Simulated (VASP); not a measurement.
Here is a VASP 6.6.1 calculation.

INCAR

```
PREC = Accurate
ENCUT = 520
EDIFF = 1E-6
ISMEAR = 0
SIGMA = 0.05
LREAL = False
LASPH = True
NELM = 150
ALGO = Normal
ISIF = 2
LWAVE = False
LCHARG = True
ISPIN = 2
MAGMOM = 0 0 0 0 0 0 0 0 0 0 0 0 1
LORBIT = 11
LDIPOL = True
IDIPOL = 3
DIPOL = 0.5 0.5 0.299
GGA = PE
IVDW = 12
LVHAR = True
LVACPOTAV = True
NBANDS = 40
KPAR = 4
```

The input KPOINTS:

```
Automatic mesh
0
Gamma
  6 7 1
```

Contents of POSCAR:

```
HC12
1.0
    4.9311586502      0.0000000000      0.0000000000
    0.0000000000      4.0098697767      0.0000000000
    0.0000000000      0.0000000000     21.6014232414
C H
12 1
Direct
    0.2500000000      0.3776970832      0.1851729840
    0.7500000000      0.3776970832      0.1851729840
    0.0000000000      0.4720802753      0.2130426460
    0.5000000000      0.4720802753      0.2130426460
    0.0000000000      0.6609562027      0.2688143161
    0.5000000000      0.6609562027      0.2688143161
    0.2500000000      0.7503681903      0.2962457608
    0.7500000000      0.7503681903      0.2962457608
    0.2500000000      0.9412921293      0.3552728042
    0.7500000000      0.9412921293      0.3552728042
    0.0000000000      0.0234303656      0.3796705036
    0.5000000000      0.0234303656      0.3796705036
    0.0833333333      0.0234303656      0.4954036186
```

Potentials or basis: VASP PAW PBE potentials, release 64 (C, H).

The run is started by

```bash
$ cat potpaw_PBE.64/C/POTCAR potpaw_PBE.64/H/POTCAR > POTCAR
$ mpirun -np 4 vasp_std > vasp.out
```

**Question.** Estimate the dispersion energy per atom.

**Answer.** -0.102 eV.

**Question.** What does it give for the site moments?

**Answer.** C -0.44, +0.45, -0.00, +0.02, -0.01, +0.01, -0.02, +0.00, -0.39, +0.43 (each value once); H +0.33 μB.

**Question.** Predict the net moment.

**Answer.** 0.95 μB per cell.

**Question.** Predict the largest force.

**Answer.** 3.636 eV/Å.

Forces in eV/Å, atoms in the order of the input:
```
C   -0.042  1.227  2.214
C   -0.038  1.189  2.095
C    0.001 -1.779 -3.172
C    0.067 -1.766 -3.153
C    0.050  0.465  1.122
C    0.024  0.465  1.100
C   -0.016  0.375  0.294
C   -0.039  0.354  0.290
C    0.013 -0.132 -0.228
C   -0.134 -0.128 -0.164
C    0.232 -0.173  0.649
C    0.065 -0.178 -0.280
H   -0.183  0.080 -0.767
```

Caveat: a moment this small can come from the mesh or the smearing.

Timing: the PBE+D3(BJ) single point behind this (13 atoms in its input) took 13 min on 4 MPI ranks of virtual AMD Turin. The host was shared with other jobs.
